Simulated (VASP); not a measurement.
# GaGe (F-43m) in VASP: single point with r2SCAN

Aim: the single point of GaGe with r2SCAN.

Everything below comes from runs of VASP 6.6.1. Logs are shortened: lines on timing, memory, paths and dates and some standing lists are left out, and cuts for length are marked.

### Step 1. The cell of the first run

The structure is cubic, space group F-43m (No. 216). Conventional cell: a = 5.539 Å, b = 5.539 Å, c = 5.539 Å, α = 90.00°, β = 90.00°, γ = 90.00°. Ga (site symmetry -43m) has 4 Ge at 2.40 Å within 3.2 Å. Within 3.2 Å of Ge (site symmetry -43m) lie 4 Ga at 2.40 Å.

### Step 2. Single point, r2SCAN

POSCAR

```
GaGe
1.0
    0.0000000000      2.7695310000      2.7695310000
    2.7695310000      0.0000000000      2.7695310000
    2.7695310000      2.7695310000      0.0000000000
Ga Ge
1 1
Direct
    0.0000000000      0.0000000000      0.0000000000
    0.2500000000      0.2500000000      0.2500000000
```

INCAR.step1

```
SYSTEM = GaGe
ALGO = Normal
EDIFF = 1E-5
ENCUT = 550
GGA = PE
GGA_COMPAT = .False.
ISMEAR = -1
LASPH = .True.
LCHARG = .False.
LREAL = .False.
LWAVE = .True.
NBANDS = 20
NELM = 120
PREC = Accurate
SIGMA = 0.1
```

INCAR.step2

```
SYSTEM = GaGe
ALGO = Normal
EDIFF = 1E-6
ENCUT = 550
GGA_COMPAT = .False.
ISIF = 2
ISMEAR = -1
ISTART = 1
LASPH = .True.
LCHARG = .True.
LELF = .True.
LMIXTAU = .True.
LREAL = .False.
LVHAR = .True.
LWAVE = .False.
METAGGA = R2SCAN
NBANDS = 20
NELM = 120
PREC = Accurate
SIGMA = 0.1
```

KPOINTS

```
k-points
0
Gamma
  11 11 11
  0 0 0
```

Potentials or basis: VASP PAW PBE potentials, release 64 (Ga_d, Ge_d).

Command:

```sh
$ cat potpaw_PBE.64/Ga_d/POTCAR potpaw_PBE.64/Ge_d/POTCAR > POTCAR
$ cp INCAR.step1 INCAR
$ mpirun -np 1 vasp_std > vasp.out
$ cp INCAR.step2 INCAR
$ mpirun -np 1 vasp_std > vasp.out
```

OUTCAR:

```text
SYSTEM = GaGe
   EDIFF = 1E-6
   ENCUT = 550
   ISIF = 2
   ISMEAR = -1
   ISTART = 1
   LASPH = .True.
   LREAL = .False.
   METAGGA = R2SCAN
   NELM = 120
   PREC = Accurate

 ion  position               nearest neighbor table
   1  0.000  0.000  0.000-   2 2.40   2 2.40   2 2.40   2 2.40
   2  0.250  0.250  0.250-   1 2.40   1 2.40   1 2.40   1 2.40

  LATTYP: Found a face centered cubic cell.
 ALAT       =     5.5390620000

  Lattice vectors:

 A1 = (   0.0000000000,   2.7695310000,   2.7695310000)
 A2 = (   2.7695310000,   0.0000000000,   2.7695310000)
 A3 = (   2.7695310000,   2.7695310000,   0.0000000000)

Analysis of symmetry for initial positions (statically):
=====================================================================
 Subroutine PRICEL returns:
 Original cell was already a primitive cell.

 Routine SETGRP: Setting up the symmetry group for a
 face centered cubic supercell.

 Subroutine GETGRP returns: Found 24 space group operations
 (whereof 24 operations were pure point group operations)
 out of a pool of 48 trial point group operations.

The static configuration has the point symmetry T_d .

Analysis of symmetry for dynamics (positions and initial velocities):
=====================================================================
 Subroutine PRICEL returns:
 Original cell was already a primitive cell.

 Routine SETGRP: Setting up the symmetry group for a
 face centered cubic supercell.

 Subroutine GETGRP returns: Found 24 space group operations
 (whereof 24 operations were pure point group operations)
 out of a pool of 48 trial point group operations.

The dynamic configuration has the point symmetry T_d .

 Subroutine INISYM returns: Found 24 space group operations
 (whereof 24 operations are pure point group operations),
 and found     1 'primitive' translations

----------------------------------------------------------------------------------------

                                     Primitive cell

  volume of cell :      42.4863

  direct lattice vectors                    reciprocal lattice vectors
     0.000000000  2.769531000  2.769531000    -0.180535982  0.180535982  0.180535982
     2.769531000  0.000000000  2.769531000     0.180535982 -0.180535982  0.180535982
     2.769531000  2.769531000  0.000000000     0.180535982  0.180535982 -0.180535982

  length of vectors
     3.916708302  3.916708302  3.916708302     0.312697494  0.312697494  0.312697494

  position of ions in fractional coordinates (direct lattice)
     0.000000000  0.000000000  0.000000000
     0.250000000  0.250000000  0.250000000

  ion indices of the primitive-cell ions
   primitive index   ion index
                 1           1
                 2           2

----------------------------------------------------------------------------------------

 KPOINTS: k-points

Automatic generation of k-mesh.
 Grid dimensions read from file:
 generate k-points for:   11   11   11

 Generating k-lattice:

  Cartesian coordinates                     Fractional coordinates (reciprocal lattice)
    -0.016412362  0.016412362  0.016412362     0.090909091  0.000000000  0.000000000
     0.016412362 -0.016412362  0.016412362     0.000000000  0.090909091  0.000000000
     0.016412362  0.016412362 -0.016412362     0.000000000  0.000000000  0.090909091

  Length of vectors
     0.028427045  0.028427045  0.028427045

  Shift w.r.t. Gamma in fractional coordinates (k-lattice)
     0.000000000  0.000000000  0.000000000

 Subroutine IBZKPT returns following result:
 ===========================================

 Found     56 irreducible k-points:

 Following reciprocal coordinates:
            Coordinates               Weight
  0.000000  0.000000  0.000000      1.000000
  0.090909  0.000000  0.000000      8.000000
  0.181818  0.000000  0.000000      8.000000
  0.272727  0.000000  0.000000      8.000000
  0.363636  0.000000  0.000000      8.000000
  0.454545  0.000000  0.000000      8.000000
[... 16 lines left out ...]
 -0.272727  0.181818  0.000000     24.000000
 -0.181818  0.181818  0.000000     12.000000
 [... further k-points ...]
   k-points           NKPTS =     56   k-points in BZ     NKDIM =     56   number of bands    NBANDS=     20
   number of dos      NEDOS =    301   number of ions     NIONS =      2
   total plane-waves  NPLWV =  27000
   dimension x,y,z NGX =    30 NGY =   30 NGZ =   30
   dimension x,y,z NGXF=    60 NGYF=   60 NGZF=   60
   ions per type =               1   1
   NGX,Y,Z   is equivalent  to a cutoff of  12.73, 12.73, 12.73 a.u.
   NGXF,Y,Z  is equivalent  to a cutoff of  25.47, 25.47, 25.47 a.u.
 SYSTEM =  GaGe
   PREC   = accura    normal or accurate (medium, high low for compatibility)
   ISTART =      1    job   : 0-new  1-cont  2-samecut
   ICHARG =      0    charge: 1-file 2-atom 10-const
   ISPIN  =      1    spin polarized calculation?
   LNONCOLLINEAR =      F non collinear calculations
   LSORBIT =      F    spin-orbit coupling
   LASPH  =      T    aspherical Exc in radial PAW
   ENCUT  =  550.0 eV  40.42 Ry    6.36 a.u.   7.49  7.49  7.49*2*pi/ulx,y,z
   NELM   =    120;   NELMIN=  2; NELMDL=  0     # of ELM steps
   EDIFF  = 0.1E-05   stopping-criterion for ELM
   LREAL  =      F    real-space projection
   EDIFFG = 0.1E-04   stopping-criterion for IOM
   NSW    =      0    number of steps for IOM
   IBRION =     -1    ionic relax: 0-MD 1-quasi-New 2-CG
   NFREE  =      0    steps in history (QN), initial steepest desc. (CG)
   ISIF   =      2    stress and relaxation
   ISYM   =      2    0-nonsym 1-usesym 2-fastsym
   POTIM  = 0.5000    time-step for ionic-motion
   TEBEG  =    0.0;   TEEND  =   0.0 temperature during run
   PSTRESS=    0.0 pullay stress
   NELECT =      27.0000    total number of electrons
   NUPDOWN=      -1.0000    fix difference up-down
   EMIN   =  10.00;   EMAX   =-10.00  energy-range for DOS
   EFERMI =   0.00;   METHOD = LEGACY
   ISMEAR =    -1;   SIGMA  =   0.10  broadening in eV -4-tet -1-fermi 0-gaus
   EFERMI_NEDOS =   21; number of points for ismear=-14 and -15
   IALGO  =     38    algorithm
   IMIX   =      4    mixing-type and parameters
     AMIX     =   0.40;   BMIX     =  1.00
     AMIX_MAG =   1.60;   BMIX_MAG =  1.00
  volume/ion in A,a.u.               =      21.24       143.36
  Fermi-wavevector in a.u.,A,eV,Ry     =   1.407494  2.659778 26.953673  1.981039
  Thomas-Fermi vector in A             =   2.529747
   LORBIT       =      0    0 simple, 1 ext, 2 COOP (PROOUT), +10 PAW based schemes
   METAGGA = R2SCAN    functional components
   LHFCALC =     F    Hartree Fock is set to
   AEXX    =    0.0000 exact exchange contribution
   IVDW    =     0    specifies the selected vdW correction
   LEPSILON=     F    determine dielectric tensor
   LRPA    =     F    only Hartree local field effects (RPA)
 non-spin polarized calculation
  energy-cutoff  :      550.00
  volume of cell :       42.49
 maximum number of plane-waves:      1267
 NGX is ok and might be reduce to    30

 number of electron      27.0000004 magnetization

 Free energy of the ion-electron system (eV)
  ---------------------------------------------------
  ext. energy  EPLUGINS =         0.00000000
  ---------------------------------------------------
  free energy    TOTEN  =       -24.89460056 eV

  energy without entropy =      -24.86142335  energy(sigma->0) =      -24.87801196

 E-fermi :   3.8744     XC(G=0): -11.1100

 val. band max:        3.8483437266   @ k =   0.2727   0.1818   0.0000
 cond. band min:       3.9578753536   @ k =  -0.2727   0.2727   0.0000
 fundamental gap:      0.1095316270
 Fermi energy:         3.8744443649

 k-point     1 :       0.0000    0.0000    0.0000
  band No.  band energies     occupation
      1     -20.6581      2.00000
      2     -20.6581      2.00000
      3     -20.6581      2.00000
      4     -20.6249      2.00000
      5     -20.6249      2.00000
      6     -10.9683      2.00000
[... 12 lines left out ...]
     19      13.0451      0.00000
     20      15.8324      0.00000

 k-point     2 :       0.0909    0.0000    0.0000
  band No.  band energies     occupation
      1     -20.6581      2.00000
      2     -20.6577      2.00000
      3     -20.6577      2.00000
      4     -20.6248      2.00000
      5     -20.6248      2.00000
      6     -10.9725      2.00000
[... 12 lines left out ...]
     19      13.6383      0.00000
     20      15.0436      0.00000

 k-point     3 :       0.1818    0.0000    0.0000
  band No.  band energies     occupation
      1     -20.6581      2.00000
      2     -20.6567      2.00000
      3     -20.6567      2.00000
      4     -20.6245      2.00000
      5     -20.6245      2.00000
      6     -10.9834      2.00000
[... 12 lines left out ...]
     19      14.4287      0.00000
     20      14.4324      0.00000

 k-point     4 :       0.2727    0.0000    0.0000
  band No.  band energies     occupation
      1     -20.6580      2.00000
      2     -20.6554      2.00000
      3     -20.6554      2.00000
      4     -20.6240      2.00000
      5     -20.6240      2.00000
      6     -10.9975      2.00000
[... 12 lines left out ...]
     19      14.2662      0.00000
     20      14.6662      0.00000

 k-point     5 :       0.3636    0.0000    0.0000
  band No.  band energies     occupation
      1     -20.6580      2.00000
      2     -20.6543      2.00000
      3     -20.6543      2.00000
      4     -20.6234      2.00000
      5     -20.6234      2.00000
      6     -11.0102      2.00000
[... 12 lines left out ...]
     19      15.3038      0.00000
     20      15.7924      0.00000

 k-point     6 :       0.4545    0.0000    0.0000
  band No.  band energies     occupation
      1     -20.6580      2.00000
      2     -20.6537      2.00000
      3     -20.6537      2.00000
      4     -20.6231      2.00000
      5     -20.6231      2.00000
      6     -11.0177      2.00000
[... 12 lines left out ...]
     19      17.0379      0.00000
     20      17.4431      0.00000

 k-point     7 :       0.0909    0.0909    0.0000
  band No.  band energies     occupation
      1     -20.6587      2.00000
      2     -20.6573      2.00000
      3     -20.6573      2.00000
      4     -20.6252      2.00000
      5     -20.6244      2.00000
      6     -10.9764      2.00000
[... 12 lines left out ...]
     19      13.7778      0.00000
     20      14.1225      0.00000
[... 277 lines left out ...]
 k-point    20 :       0.4545    0.1818    0.0000
  band No.  band energies     occupation
      1     -20.6591      2.00000
      2     -20.6531      2.00000
      3     -20.6519      2.00000
      4     -20.6253      2.00000
      5     -20.6215      2.00000
      6     -11.0222      2.00000
[... 12 lines left out ...]
     19      16.0318      0.00000
     20      18.2329      0.00000

 k-point    21 :      -0.4545    0.1818    0.0000
  band No.  band energies     occupation
      1     -20.6579      2.00000
      2     -20.6536      2.00000
      3     -20.6519      2.00000
      4     -20.6244      2.00000
      5     -20.6220      2.00000
      6     -11.0235      2.00000
[... 12 lines left out ...]
     19      15.6472      0.00000
     20      17.0365      0.00000

 k-point    22 :      -0.3636    0.1818    0.0000
  band No.  band energies     occupation
      1     -20.6571      2.00000
      2     -20.6542      2.00000
      3     -20.6526      2.00000
      4     -20.6236      2.00000
      5     -20.6230      2.00000
      6     -11.0200      2.00000
[... 12 lines left out ...]
     19      15.1552      0.00000
     20      15.4833      0.00000

 k-point    23 :      -0.2727    0.1818    0.0000
  band No.  band energies     occupation
      1     -20.6573      2.00000
      2     -20.6544      2.00000
      3     -20.6538      2.00000
      4     -20.6240      2.00000
      5     -20.6231      2.00000
      6     -11.0124      2.00000
[... 12 lines left out ...]
     19      13.8186      0.00000
     20      16.3444      0.00000

 k-point    24 :      -0.1818    0.1818    0.0000
  band No.  band energies     occupation
      1     -20.6579      2.00000
      2     -20.6552      2.00000
      3     -20.6547      2.00000
      4     -20.6247      2.00000
      5     -20.6232      2.00000
      6     -11.0023      2.00000
[... 12 lines left out ...]
     19      13.3349      0.00000
     20      16.3451      0.00000

 [... further k-points ...]
[... 5 lines left out ...]
  --------------------------------------------------------------------------------------
  -------------------------------------------------------------------------------------
  Total        1.7905453      1.7905453      1.7905453     -0.0000000     -0.0000000      0.0000000
  in kB       67.5222961     67.5222961     67.5222961     -0.0000000     -0.0000000      0.0000000
  external PRESSURE =      67.5222961 kB  Pullay stress =       0.0000000 kB

 VOLUME and BASIS-vectors are now :
 -----------------------------------------------------------------------------
  energy-cutoff  :      550.00
  volume of cell :       42.49
      direct lattice vectors                 reciprocal lattice vectors
     0.000000000  2.769531000  2.769531000    -0.180535982  0.180535982  0.180535982
     2.769531000  0.000000000  2.769531000     0.180535982 -0.180535982  0.180535982
     2.769531000  2.769531000  0.000000000     0.180535982  0.180535982 -0.180535982

 POSITION                                       TOTAL-FORCE (eV/Angst)
 -----------------------------------------------------------------------------------
      0.00000      0.00000      0.00000        -0.000000     -0.000000     -0.000000
      1.38477      1.38477      1.38477         0.000000      0.000000      0.000000
 -----------------------------------------------------------------------------------
    total drift:                               -0.000003     -0.000003     -0.000003

  FREE ENERGIE OF THE ION-ELECTRON SYSTEM (eV)
  ---------------------------------------------------
  free  energy   TOTEN  =       -24.8946005575 eV

  energy  without entropy=      -24.8614233542  energy(sigma->0) =      -24.87801196
```

Run time: 2.6 min. Hardware: 1 thread of Intel Xeon (Emerald Rapids), shared host; peak memory 0.2 GiB.

What came out:

* Free energy: -24.8946 eV
* Pressure: 6.8 GPa
* Band gap on the k mesh: zero (an odd number of electrons rules out a gap without spin polarisation)

Caveat: the cell stands under pressure; the PAW data sets were made with another functional, which shifts forces and pressure a little; an odd number of electrons without spin polarisation forces a metal; a magnetic or distorted state may lie lower.

The gap in the log of VASP goes by the Fermi energy; the results here count the filled bands.